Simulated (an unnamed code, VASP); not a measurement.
## AlFe3B: VASP beside the unnamed code

```
Al Fe B
1.0
     3.82232    0.00000    0.00000
     0.00000    3.82232    0.00000
     0.00000    0.00000    3.82232
Al Fe B
1 3 1
Direct
  0.50000 0.50000 0.50000
  0.50000 0.00000 0.00000
  0.00000 0.50000 0.00000
  0.00000 0.00000 0.50000
  0.00000 0.00000 0.00000
```

Alike in both runs: task single point; functional PBE; k mesh 10 × 10 × 10; occupations gaussian, width 0.1 eV; collinear spin.

|  | VASP | unnamed code |
| --- | --- | --- |
| version | VASP 6.6.1 | unnamed code |
| potentials or method | VASP PAW PBE potentials, release 64 (Al, Fe, B) | scalar-relativistic, plane waves, PAW |
| plane-wave cutoff (eV) | 520 | 420 |
| valence electrons in the cell | 30 | 54 |

```tsv
	VASP	unnamed code	unnamed code less VASP
gap on the k mesh at the Fermi level (eV)	none	none	-
pressure (GPa)	-0.9	-1.3	-0.41
net moment per atom (μB)	0.82	0.82	0.000
size of the moment on the site where the two differ most (μB)	1.48	1.38	-0.097
```

Site moments also hang on the region over which each program counts them. A gap of «none» marks a metal or a gap that the smearing closes. VASP's potentials hold 30 valence electrons a cell and the unnamed code's 54, so a difference there can come from the potentials and not from the codes.

Time and hardware:

- unnamed code: 25 s of wall time on 1 thread of an Arm Neoverse V1, started by `dft run input.yaml --threads 1 --pin off --max-ram 2560MiB --backend cpu --events-out ev --progress --plain --runs-dir out`.

Each time is that of a single run on a shared host, so it is rough. A run may also have computed things that aren't shown. The unnamed code was a development build. These times show the scale of the cost.
